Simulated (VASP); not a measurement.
Write the native input for VASP 6.6.1 that does the following.

| Quantity | Value |
| --- | --- |
| Task | single point |
| Functional | PBE |
| Potentials or basis | VASP PAW PBE potentials, release 64 (Si, O_h) |
| Cutoff | 1000 eV |
| k mesh | 2 × 2 × 2, shifted |
| Occupations | gaussian, width 0.02 eV |
| Spin | no spin polarisation |
| Dipole correction | no |
| Further INCAR settings | LREAL = Auto; ALGO = Normal; EDIFF = 1e-06; NBANDS = 85 |

The structure of Si8O17 (a cell with a defect) lies in POSCAR:

```
Si8O17
1.0
    5.0262964608     -5.0262964608      0.0000000000
   -5.0262964608     -5.0262964608      0.0000000000
    0.0000000000      0.0000000000     -7.3717295607
Si O
8 17
Direct
    0.4957405931      0.4817341138     -0.0027392382
   -0.0097698328      0.5014851729      0.4997292488
    0.0019872032      0.9887923218      1.0125960745
    0.5206448808      0.9634936024      0.5009166425
    0.7467293838      0.2319248672      0.2596830852
    0.2193711698      0.2631983321      0.7573134887
    0.2561493665      0.7357472977      0.2474183697
    0.7576562733      0.7350612218      0.7600339544
    0.9183504673      0.3273157091      0.3743635266
    0.4137131088      0.3202803205      0.8603305101
    0.4409223537      0.8045939582      0.3615559669
    0.9282646717      0.8158148417      0.8850030077
    0.8307360658      0.0542557355      0.1457525019
    0.2319361701      0.1171745741      0.5797257453
    0.3220426658      0.5601798726      0.1201749113
    0.8127985445      0.5653011585      0.6230988827
    0.6582718626      0.3888947024      0.1238815392
    0.1481325313      0.4482420362      0.6504968306
    0.1818829715      0.9124627161      0.1271449673
    0.7001660922      0.9033100302      0.6218729213
    0.5793984540      0.1539980680      0.3925458912
    0.0680990280      0.1742278872      0.8987442522
    0.0810980588      0.6666308176      0.3744085674
    0.5862864366      0.6586969070      0.8865279417
    0.3625965532      0.9799305452      0.6683086535
```

These files were run (other wordings do the same):

INCAR

```
PREC = Accurate ; ENCUT = 1000
EDIFF = 1E-6 ; ISMEAR = 0
SIGMA = 0.02 ; LREAL = Auto
LASPH = True ; NELM = 120
ALGO = Normal ; ISIF = 2
LWAVE = False ; LCHARG = False
GGA = PE ; NBANDS = 85
GGA_COMPAT = False
```

KPOINTS

```
Automatic mesh
0
Gamma
  2 2 2
  0.5 0.5 0.5
```

Potentials or basis: VASP PAW PBE potentials, release 64 (Si, O_h).

Launch:

```console
$ cat potpaw_PBE.64/Si/POTCAR potpaw_PBE.64/O_h/POTCAR > POTCAR
$ mpirun -np 1 vasp_std > vasp.out
```

It gave:

| Quantity | Value |
| --- | --- |
| Pressure | 0.7 GPa |
| Largest force | 0.049 eV/Å |
| Band gap on the k mesh | 4.35 eV |

Wall time 5.3 min on 1 thread of Intel(R) Xeon(R) 6975P-C (Granite Rapids), on a shared host, peak memory 1 GiB.
